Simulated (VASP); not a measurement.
Set up this calculation in VASP 6.6.1, as the native input.

```
Task                   : single point
Functional             : PBE
Potentials or basis    : VASP PAW PBE potentials, release 64 (Hf_pv, O)
Cutoff                 : 520 eV
k mesh                 : 1 × 1 × 1
Occupations            : fermi-dirac, width 0.01 eV
Spin                   : no spin polarisation
Dipole correction      : no
Further INCAR settings : ALGO = Normal; EDIFF = 1e-06; NBANDS = 109
```

The structure of Hf8O17 (a cell with a defect) lies in POSCAR:

```
Hf8O17
1.0
    0.0000000000      5.0697034800      5.1017273300
    5.2943205200      0.0000000000      5.1017273300
    5.2943205200      5.0697034800      0.0000000000
Hf O
8 17
Direct
    0.2600122975      0.0151041306      0.0203908870
    0.7587532365      0.4970690734      0.5345539610
    0.2672293432      0.4901947115      0.9900211104
    0.7937457056      0.9736990081      0.4830743344
    0.2521073663      0.0276863011      0.4972794597
    0.7338017465      0.5215430780     -0.0086189002
    0.2741567962      0.4945118814      0.4669336867
    0.7772842691      1.0219639867      0.9444913800
    0.0353856239      0.3416882327      0.0503416778
    0.5473066495      0.8197587676      0.5556201829
    0.4080216818      0.4321584616      0.6920736240
    0.9253941610      0.9831278690      0.1496945541
    0.1239012327      0.3831291970      0.3531154231
    0.6341935074      0.8777785172      0.8573980679
    0.3527763761      0.6558939559      0.1004144287
    0.8523164144      0.1583438319      0.5953443864
    0.1529986681      0.8632281242      0.3944781244
    0.6473912359      0.3677104473      0.8932075448
    0.4215438317      0.0950008265      0.1362292237
    0.9179238527      0.5990598078      0.6350859103
    0.2060531303      0.1605685802      0.7195925250
    0.6433326602      0.5897412759      0.2766864333
    0.0989532017      0.8007644240      0.8157701186
    0.5696908626      0.2653763067      0.3443083522
    0.8009337096      0.7075885030      0.1978304232
```

The input as run:

INCAR

```
PREC = Accurate ; ENCUT = 520
EDIFF = 1E-6 ; ISMEAR = -1
SIGMA = 0.01 ; LREAL = F
LASPH = T ; NELM = 120
ALGO = Normal ; ISIF = 2
LWAVE = F ; LCHARG = F
GGA = PE ; NBANDS = 109
GGA_COMPAT = F
```

KPOINTS

```
regular mesh
0
Gamma
  1 1 1
```

Potentials or basis: VASP PAW PBE potentials, release 64 (Hf_pv, O).

Command:

```console
$ cat potpaw_PBE.64/Hf_pv/POTCAR potpaw_PBE.64/O/POTCAR > POTCAR
$ mpirun -np 1 vasp_gam > vasp.out
```

It gave:

| Property | Result |
| --- | --- |
| Pressure | 0.8 GPa |
| Largest force | 0.263 eV/Å |

Caveat: the k points lie up to 1.06 Å⁻¹ apart, too coarse for converged energies, forces and pressures.

Wall time 75 s on 1 thread of Intel Xeon 8481C, on a shared host, peak memory 0.39 GiB.
